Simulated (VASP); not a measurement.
# Al5GaP6 (P31m) in VASP: further runs, part 2 of 2

VASP 6.6.1. The steps go on from the part before.

**3. Single point, LDA**

The input, INCAR:

```
SYSTEM = Al5GaP6
PREC = Accurate ; ENCUT = 500
EDIFF = 1E-6 ; ISMEAR = 0
SIGMA = 0.02 ; LREAL = .False.
LASPH = .True. ; NELM = 120
ALGO = Normal ; ISIF = 2
LWAVE = .False. ; LCHARG = .True.
GGA = CA ; LELF = .True.
LVHAR = .True. ; NBANDS = 41
GGA_COMPAT = .False.
```

The input, KPOINTS:

```
regular mesh
0
Gamma
  6 6 4
  0 0 0
```

The input, POSCAR:

```
Al5GaP6
1.0
    6.7321684249      0.0000000000      0.0000000000
   -3.3660842124      5.8302288785      0.0000000000
    0.0000000000      0.0000000000      6.3858832000
Al Ga P
5 1 6
Direct
    0.3335270000      0.3335270000      0.9998750000
    0.0000000000      0.6664730000      0.9998750000
    0.6664730000      0.0000000000      0.9998750000
    0.6666666667      0.3333333333      0.5000690000
    0.3333333333      0.6666666667      0.5000690000
    0.0000000000      0.0000000000      0.5012490000
    0.3336980000      0.3336980000      0.3745030000
    0.0000000000      0.6663020000      0.3745030000
    0.6663020000      0.0000000000      0.3745030000
    0.6666666667      0.3333333333      0.8745560000
    0.3333333333      0.6666666667      0.8745560000
    0.0000000000      0.0000000000      0.8763640000
```

Potentials or basis: VASP PAW LDA potentials, release 64 (Al, Ga_d, P).

Launch:

```sh
> cat potpaw_LDA.64/Al/POTCAR potpaw_LDA.64/Ga_d/POTCAR potpaw_LDA.64/P/POTCAR > POTCAR
> mpirun -np 1 vasp_std > vasp.out
```

OUTCAR:

```text
SYSTEM = Al5GaP6
   PREC = Accurate
   ENCUT = 500
   EDIFF = 1E-6
   ISMEAR = 0
   LREAL = .False.
   LASPH = .True.
   NELM = 120
   ISIF = 2
   GGA = CA

 ion  position               nearest neighbor table
   1  0.334  0.334  1.000-  12 2.38  11 2.38  10 2.38   7 2.39
   2  0.000  0.666  1.000-  12 2.38  11 2.38  10 2.38   8 2.39
   3  0.666  0.000  1.000-  12 2.38  10 2.38  11 2.38   9 2.39
   4  0.667  0.333  0.500-   9 2.38   8 2.38   7 2.38  10 2.39
   5  0.333  0.667  0.500-   8 2.38   9 2.38   7 2.38  11 2.39
   6  0.000  0.000  0.501-   8 2.39   9 2.39   7 2.39  12 2.40
   7  0.334  0.334  0.375-   5 2.38   4 2.38   6 2.39   1 2.39
   8  0.000  0.666  0.375-   5 2.38   4 2.38   6 2.39   2 2.39
   9  0.666  0.000  0.375-   4 2.38   5 2.38   6 2.39   3 2.39
  10  0.667  0.333  0.875-   3 2.38   2 2.38   1 2.38   4 2.39
  11  0.333  0.667  0.875-   2 2.38   3 2.38   1 2.38   5 2.39
  12  0.000  0.000  0.876-   2 2.38   3 2.38   1 2.38   6 2.40

  LATTYP: Found a hexagonal cell.
 ALAT       =     6.7321684249
 C/A-ratio  =     0.9485626023

  Lattice vectors:

 A1 = (   6.7321684249,   0.0000000000,   0.0000000000)
 A2 = (  -3.3660842124,   5.8302288785,   0.0000000000)
 A3 = (   0.0000000000,   0.0000000000,   6.3858832000)

Analysis of symmetry for initial positions (statically):
=====================================================================
 Subroutine PRICEL returns:
 Original cell was already a primitive cell.

 Routine SETGRP: Setting up the symmetry group for a
 hexagonal supercell.

 Subroutine GETGRP returns: Found  6 space group operations
 (whereof  6 operations were pure point group operations)
 out of a pool of 24 trial point group operations.

The static configuration has the point symmetry C_3v.

Analysis of symmetry for dynamics (positions and initial velocities):
=====================================================================
 Subroutine PRICEL returns:
 Original cell was already a primitive cell.

 Routine SETGRP: Setting up the symmetry group for a
 hexagonal supercell.

[... 156 lines left out ...]
  energy-cutoff  :      500.00
  volume of cell :      250.65
 maximum number of plane-waves:      6384
 NGX is ok and might be reduce to    50

 number of electron      57.9999987 magnetization

 Free energy of the ion-electron system (eV)
  ---------------------------------------------------
  ext. energy  EPLUGINS =         0.00000000
  ---------------------------------------------------
  free energy    TOTEN  =       -67.31771216 eV

  energy without entropy =      -67.31771216  energy(sigma->0) =      -67.31771216

 E-fermi :   4.4099     XC(G=0):  -9.4578

 val. band max:        4.3019826689   @ k =   0.0000   0.0000   0.0000
 cond. band min:       5.8866554347   @ k =  -0.3333  -0.3333   0.2500
 fundamental gap:      1.5846727658
 Fermi energy:         4.4099482574

 k-point     1 :       0.0000    0.0000    0.0000
  band No.  band energies     occupation
      1     -10.1259      2.00000
      2     -10.1259      2.00000
      3     -10.1249      2.00000
      4     -10.0423      2.00000
      5     -10.0423      2.00000
      6      -7.3249      2.00000
[... 1045 lines left out ...]
     40       8.3601      0.00000
     41       8.3601      0.00000

------------------------ aborting loop because EDIFF is reached ----------------------------------------

  FORCE on cell =-STRESS in cart. coord.  units (eV):
  Direction    XX          YY          ZZ          XY          YZ          ZX
  --------------------------------------------------------------------------------------
  -------------------------------------------------------------------------------------
  Total       -5.6112485     -5.6112485     -5.5503559     -0.0000000     -0.0000000      0.0000000
  in kB      -35.8681134    -35.8681134    -35.4788769     -0.0000000     -0.0000000      0.0000000
  external PRESSURE =     -35.7383679 kB  Pullay stress =       0.0000000 kB

 VOLUME and BASIS-vectors are now :
 -----------------------------------------------------------------------------
  energy-cutoff  :      500.00
  volume of cell :      250.65
      direct lattice vectors                 reciprocal lattice vectors
     6.732168425  0.000000000  0.000000000     0.148540550  0.085759926  0.000000000
    -3.366084212  5.830228878  0.000000000     0.000000000  0.171519853  0.000000000
     0.000000000  0.000000000  6.385883200     0.000000000  0.000000000  0.156595410

 POSITION                                       TOTAL-FORCE (eV/Angst)
 -----------------------------------------------------------------------------------
      1.12268      1.94454      6.38508        -0.001375     -0.002382     -0.008628
     -2.24340      3.88569      6.38508        -0.001375      0.002382     -0.008628
      4.48681      0.00000      6.38508         0.002751     -0.000000     -0.008628
      3.36608      1.94341      3.19338        -0.000000     -0.000000      0.005686
     -0.00000      3.88682      3.19338        -0.000000     -0.000000      0.005686
      0.00000      0.00000      3.20092        -0.000000     -0.000000     -0.006294
      1.12326      1.94554      2.39153        -0.051916     -0.089921      0.038345
     -2.24283      3.88469      2.39153        -0.051916      0.089921      0.038345
      4.48566      0.00000      2.39153         0.103831     -0.000000      0.038345
      3.36608      1.94341      5.58481        -0.000000     -0.000000      0.004361
     -0.00000      3.88682      5.58481        -0.000000     -0.000000      0.004361
      0.00000      0.00000      5.59636        -0.000000     -0.000000     -0.102953
 -----------------------------------------------------------------------------------
    total drift:                               -0.000001     -0.000002      0.000188

  FREE ENERGIE OF THE ION-ELECTRON SYSTEM (eV)
  ---------------------------------------------------
  free  energy   TOTEN  =       -67.3177121593 eV

  energy  without entropy=      -67.3177121593  energy(sigma->0) =      -67.31771216
```

stdout:

```text
POSCAR found type information on POSCAR AlGaP
 POSCAR found :  3 types and      12 ions
 scaLAPACK will be used
 LDA part: xc-table for (Slater(with rela. corr.)+CA(PZ))
 , standard interpolation
 POSCAR, INCAR and KPOINTS ok, starting setup
 FFT: planning ... GRIDC
 FFT: planning ... GRID_SOFT
 FFT: planning ... GRID
 WAVECAR not read
 entering main loop
```

Run time: 6.9 min. Hardware: 1 thread of Oxide Virtual Turin-like, shared host; peak memory 0.35 GiB.

Results:

* Free energy: -67.3177 eV
* Pressure: -3.6 GPa
* Largest force: 0.111 eV/Å
* Band gap on the k mesh: 1.58 eV (least direct gap 1.97 eV)

Forces in eV/Å, atoms in the order of the input:
```
Al  -0.001 -0.002 -0.009
Al  -0.001  0.002 -0.009
Al   0.003  0.000 -0.009
Al   0.000  0.000  0.006
Al   0.000  0.000  0.006
Ga   0.000  0.000 -0.006
P   -0.052 -0.090  0.038
P   -0.052  0.090  0.038
P    0.104  0.000  0.038
P    0.000  0.000  0.004
P    0.000  0.000  0.004
P    0.000  0.000 -0.103
```

Caveat: the cell stands under tension.

**4. Single point, r2SCAN**

POSCAR is that of step 3.

The input, INCAR.step1:

```
SYSTEM = Al5GaP6
PREC = Accurate
ENCUT = 550
ISMEAR = 0
SIGMA = 0.02
LREAL = .FALSE.
LASPH = .TRUE.
NELM = 120
NBANDS = 41
GGA = PE
ALGO = Normal
EDIFF = 1E-5
LWAVE = .TRUE.
LCHARG = .FALSE.
GGA_COMPAT = .FALSE.
```

The input, INCAR.step2:

```
SYSTEM = Al5GaP6
PREC = Accurate
ENCUT = 550
EDIFF = 1E-6
ISMEAR = 0
SIGMA = 0.02
LREAL = .FALSE.
LASPH = .TRUE.
NELM = 120
ALGO = Normal
ISIF = 2
LWAVE = .FALSE.
LCHARG = .TRUE.
METAGGA = R2SCAN
LMIXTAU = .TRUE.
LELF = .TRUE.
LVHAR = .TRUE.
NBANDS = 41
ISTART = 1
GGA_COMPAT = .FALSE.
```

The input, KPOINTS:

```
Automatic mesh
0
G
  6 6 4
  0 0 0
```

Potentials or basis: VASP PAW PBE potentials, release 64 (Al, Ga_d, P).

Launch:

```sh
> cat potpaw_PBE.64/Al/POTCAR potpaw_PBE.64/Ga_d/POTCAR potpaw_PBE.64/P/POTCAR > POTCAR
> cp INCAR.step1 INCAR
> mpirun -np 1 vasp_std > vasp.out
> cp INCAR.step2 INCAR
> mpirun -np 1 vasp_std > vasp.out
```

OUTCAR:

```text
SYSTEM = Al5GaP6
   PREC = Accurate
   ENCUT = 550
   EDIFF = 1E-6
   ISMEAR = 0
   LREAL = .FALSE.
   LASPH = .TRUE.
   NELM = 120
   ISIF = 2
   METAGGA = R2SCAN
   ISTART = 1

 ion  position               nearest neighbor table
   1  0.334  0.334  1.000-  12 2.38  11 2.38  10 2.38   7 2.39
   2  0.000  0.666  1.000-  12 2.38  11 2.38  10 2.38   8 2.39
   3  0.666  0.000  1.000-  12 2.38  10 2.38  11 2.38   9 2.39
   4  0.667  0.333  0.500-   9 2.38   8 2.38   7 2.38  10 2.39
   5  0.333  0.667  0.500-   8 2.38   9 2.38   7 2.38  11 2.39
   6  0.000  0.000  0.501-   8 2.39   9 2.39   7 2.39  12 2.40
   7  0.334  0.334  0.375-   5 2.38   4 2.38   6 2.39   1 2.39
   8  0.000  0.666  0.375-   5 2.38   4 2.38   6 2.39   2 2.39
   9  0.666  0.000  0.375-   4 2.38   5 2.38   6 2.39   3 2.39
  10  0.667  0.333  0.875-   3 2.38   2 2.38   1 2.38   4 2.39
  11  0.333  0.667  0.875-   2 2.38   3 2.38   1 2.38   5 2.39
  12  0.000  0.000  0.876-   2 2.38   3 2.38   1 2.38   6 2.40

  LATTYP: Found a hexagonal cell.
 ALAT       =     6.7321684249
 C/A-ratio  =     0.9485626023

  Lattice vectors:

 A1 = (   6.7321684249,   0.0000000000,   0.0000000000)
 A2 = (  -3.3660842124,   5.8302288785,   0.0000000000)
 A3 = (   0.0000000000,   0.0000000000,   6.3858832000)

Analysis of symmetry for initial positions (statically):
=====================================================================
 Subroutine PRICEL returns:
 Original cell was already a primitive cell.

 Routine SETGRP: Setting up the symmetry group for a
 hexagonal supercell.

 Subroutine GETGRP returns: Found  6 space group operations
 (whereof  6 operations were pure point group operations)
 out of a pool of 24 trial point group operations.

The static configuration has the point symmetry C_3v.

Analysis of symmetry for dynamics (positions and initial velocities):
[... 156 lines left out ...]
   LHFCALC =     F    Hartree Fock is set to
   AEXX    =    0.0000 exact exchange contribution
   IVDW    =     0    specifies the selected vdW correction
   LEPSILON=     F    determine dielectric tensor
   LRPA    =     F    only Hartree local field effects (RPA)
 non-spin polarized calculation
 Gauss-broadening in eV      SIGMA  =   0.02
  energy-cutoff  :      550.00
  volume of cell :      250.65
 maximum number of plane-waves:      7368
 NGX is ok and might be reduce to    54

 number of electron      58.0000016 magnetization

 Free energy of the ion-electron system (eV)
  ---------------------------------------------------
  ext. energy  EPLUGINS =         0.00000000
  ---------------------------------------------------
  free energy    TOTEN  =      -107.39417165 eV

  energy without entropy =     -107.39417165  energy(sigma->0) =     -107.39417165

 E-fermi :   4.3751     XC(G=0):  -9.6661

 val. band max:        4.2671811303   @ k =   0.0000   0.0000   0.0000
 cond. band min:       6.3243737947   @ k =  -0.3333  -0.3333   0.2500
 fundamental gap:      2.0571926644
 Fermi energy:         4.3750811824

 k-point     1 :       0.0000    0.0000    0.0000
  band No.  band energies     occupation
      1     -10.4231      2.00000
      2     -10.4231      2.00000
      3     -10.4228      2.00000
      4     -10.3241      2.00000
      5     -10.3241      2.00000
      6      -7.8477      2.00000
[... 1045 lines left out ...]
     40       8.8735      0.00000
     41       8.8735      0.00000

------------------------ aborting loop because EDIFF is reached ----------------------------------------

  FORCE on cell =-STRESS in cart. coord.  units (eV):
  Direction    XX          YY          ZZ          XY          YZ          ZX
  --------------------------------------------------------------------------------------
  -------------------------------------------------------------------------------------
  Total       -2.8396989     -2.8396989     -2.7073453     -0.0000000      0.0000000      0.0000000
  in kB      -18.1518680    -18.1518680    -17.3058403     -0.0000000      0.0000000      0.0000000
  external PRESSURE =     -17.8698588 kB  Pullay stress =       0.0000000 kB

 VOLUME and BASIS-vectors are now :
 -----------------------------------------------------------------------------
  energy-cutoff  :      550.00
  volume of cell :      250.65
      direct lattice vectors                 reciprocal lattice vectors
     6.732168425  0.000000000  0.000000000     0.148540550  0.085759926  0.000000000
    -3.366084212  5.830228878  0.000000000     0.000000000  0.171519853  0.000000000
     0.000000000  0.000000000  6.385883200     0.000000000  0.000000000  0.156595410

 POSITION                                       TOTAL-FORCE (eV/Angst)
 -----------------------------------------------------------------------------------
      1.12268      1.94454      6.38508        -0.001791     -0.003101     -0.000959
     -2.24340      3.88569      6.38508        -0.001791      0.003101     -0.000959
      4.48681      0.00000      6.38508         0.003581      0.000000     -0.000959
      3.36608      1.94341      3.19338        -0.000000     -0.000000      0.008949
     -0.00000      3.88682      3.19338        -0.000000      0.000000      0.008949
      0.00000      0.00000      3.20092        -0.000000      0.000000      0.013598
      1.12326      1.94554      2.39153        -0.018905     -0.032745      0.007908
     -2.24283      3.88469      2.39153        -0.018905      0.032745      0.007908
      4.48566      0.00000      2.39153         0.037811      0.000000      0.007908
      3.36608      1.94341      5.58481        -0.000000     -0.000000     -0.005192
     -0.00000      3.88682      5.58481        -0.000000     -0.000000     -0.005192
      0.00000      0.00000      5.59636        -0.000000     -0.000000     -0.041960
 -----------------------------------------------------------------------------------
    total drift:                                0.000003      0.000005      0.037924

  FREE ENERGIE OF THE ION-ELECTRON SYSTEM (eV)
  ---------------------------------------------------
  free  energy   TOTEN  =      -107.3941716460 eV

  energy  without entropy=     -107.3941716460  energy(sigma->0) =     -107.39417165
```

Run time: 33 min. Hardware: 1 thread of Oxide Virtual Turin-like, shared host; peak memory 0.48 GiB.

Results:

- Free energy: -107.3942 eV
- Pressure: -1.8 GPa
- Largest force: 0.042 eV/Å
- Band gap on the k mesh: 2.06 eV (least direct gap 2.57 eV)

Forces on the atoms (eV/Å):
```
Al  -0.002 -0.003 -0.001
Al  -0.002  0.003 -0.001
Al   0.004  0.000 -0.001
Al   0.000  0.000  0.009
Al   0.000  0.000  0.009
Ga   0.000  0.000  0.014
P   -0.019 -0.033  0.008
P   -0.019  0.033  0.008
P    0.038  0.000  0.008
P    0.000  0.000 -0.005
P    0.000  0.000 -0.005
P    0.000  0.000 -0.042
```

Caveat: the PAW data sets were made with another functional, which shifts forces and pressure a little.

**5. Summary**

| level | potentials or basis | cutoff (eV) | smearing | gap on the mesh (eV) | pressure (GPa) | largest force (eV/Å) |
| --- | --- | --- | --- | --- | --- | --- |
| PBE | VASP PAW PBE potentials, release 64 (Al, Ga_d, P) | 500 | gaussian 0.01 eV | 1.73 | -0.1 | 0.01 |
| LDA | VASP PAW LDA potentials, release 64 (Al, Ga_d, P) | 500 | gaussian 0.02 eV | 1.58 | -3.6 | 0.11 |
| r2SCAN | VASP PAW PBE potentials, release 64 (Al, Ga_d, P) | 550 | gaussian 0.02 eV | 2.06 | -1.8 | 0.04 |

Alike in all rows: task single point; no spin polarisation; cell a = 6.732, b = 6.732, c = 6.386 Å, angles 90.0, 90.0, 120.0°, 12 atoms; k mesh 6 × 6 × 4.

Caveats: the cell stands under tension (at least some runs); the PAW data sets were made with another functional, which shifts forces and pressure a little (at least some runs).

Total energies depend on the potentials used, so only differences within one code and one set of settings carry meaning.
